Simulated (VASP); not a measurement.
Set up this calculation in VASP 6.6.1, as the native input.

```
Task                   : single point
Functional             : PBEsol
Potentials or basis    : VASP PAW PBE potentials, release 64 (Ag)
Cutoff                 : 500 eV
k mesh                 : 6 × 6 × 4
Occupations            : gaussian, width 0.1 eV
Spin                   : no spin polarisation
Dipole correction      : no
Further INCAR settings : ALGO = Normal; EDIFF = 1e-06; NBANDS = 18
```

The structure of Ag lies in POSCAR:

```
Ag
1.0
    2.8672978917      0.0000000000      0.0000000000
   -1.4336489459      2.4831528144      0.0000000000
    0.0000000000      0.0000000000      4.6918224244
Ag
2
Direct
    0.3333333333      0.6666666667      0.2500000000
    0.6666666667      0.3333333333      0.7500000000
```

This isn't the form of Ag at room conditions, which is fcc.

The input as run:

INCAR

```
PREC = Accurate
ENCUT = 500
EDIFF = 1E-6
ISMEAR = 0
SIGMA = 0.1
LREAL = False
LASPH = True
NELM = 120
ALGO = Normal
ISIF = 2
LWAVE = False
LCHARG = False
GGA = PS
NBANDS = 18
GGA_COMPAT = False
```

KPOINTS

```
Automatic mesh
0
Gamma
  6 6 4
```

Potentials or basis: VASP PAW PBE potentials, release 64 (Ag).

Command:

```console
$ cat potpaw_PBE.64/Ag/POTCAR > POTCAR
$ mpirun -np 1 vasp_std > vasp.out
```

It gave:

```yaml
Pressure: 0.6 GPa
Band_gap_on_the_k_mesh: zero (bands 11 and 12 overlap by 7.51 eV)
```

Caveat: the k points lie up to 0.42 Å⁻¹ apart, too coarse for converged energies and pressures of a metal; the PAW data sets were made with another functional, which shifts forces and pressure a little.

Run time: 6.8 s on 1 thread of Intel Xeon 8481C (shared host), peak memory 0.15 GiB.
